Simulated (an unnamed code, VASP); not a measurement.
Two plane-wave programs on BN

```xyz
12
Lattice="1.8123 -1.8123 0.0000 1.8123 0.0000 -1.8123 7.6824 7.6824 7.6824" Properties=species:S:1:pos:R:3 pbc="T T T"
B     4.6817    1.0570    2.8693
B     2.8693    1.0570    1.0570
B     6.4940    2.8693    2.8693
B    10.1187    4.6817    4.6817
B     6.4940    4.6817    4.6817
B     2.8693   -0.7554   -0.7554
N     5.5878    1.9631    1.9631
N     1.9631    1.9631    1.9631
N     5.5878    3.7755    3.7755
N     9.2125    5.5878    5.5878
N     5.5878    5.5878    5.5878
N     1.9631    0.1508    0.1508
```

Alike in both runs: task single point; functional PBE; k mesh 10 × 10 × 2; occupations gaussian, width 0.05 eV; no spin polarisation.

|  | VASP | unnamed code |
| --- | --- | --- |
| version | VASP 6.6.1 | unnamed code |
| potentials or method | VASP PAW PBE potentials, release 64 (B, N) | scalar-relativistic, plane waves, PAW |
| plane-wave cutoff (eV) | 520 | 420 |
| valence electrons in the cell | 48 | 48 |

```csv
,VASP,unnamed code,unnamed code less VASP
gap on the k mesh at the Fermi level (eV),2.03,2.03,+0.002
least direct gap on the mesh (eV),3.17,3.17,-0.004
pressure (GPa),-6.4,-6.6,-0.20
"traceless stress, the component that is largest in VASP (GPa)",-4.56,-4.54,+0.027
rms of the force components (eV/Å),0.678,0.676,-0.0019
```

Atom by atom the forces differ by 0.004 eV/Å (rms over components). With one functional, cell and mesh, what is left measures potentials, basis and numerics.

Run times:

|  | VASP | unnamed code |
| --- | --- | --- |
| wall time | not given | 2.2 s |
| run on | 1 core | 2 threads |
| processor | Intel Xeon Platinum 8559C (Emerald Rapids) | Intel Xeon Platinum 8488C (Sapphire Rapids) |
| launch command | `mpirun -np 1 vasp_std > vasp.out` | `dft run input.yaml --threads 2 --pin off --max-ram 5120MiB --backend cpu --events-out ev --progress --plain --runs-dir out` |

Each run was timed once on a host shared with other jobs, which can slow it. A run may also have computed things that aren't shown. The unnamed code was a development build. These times show the scale of the cost.
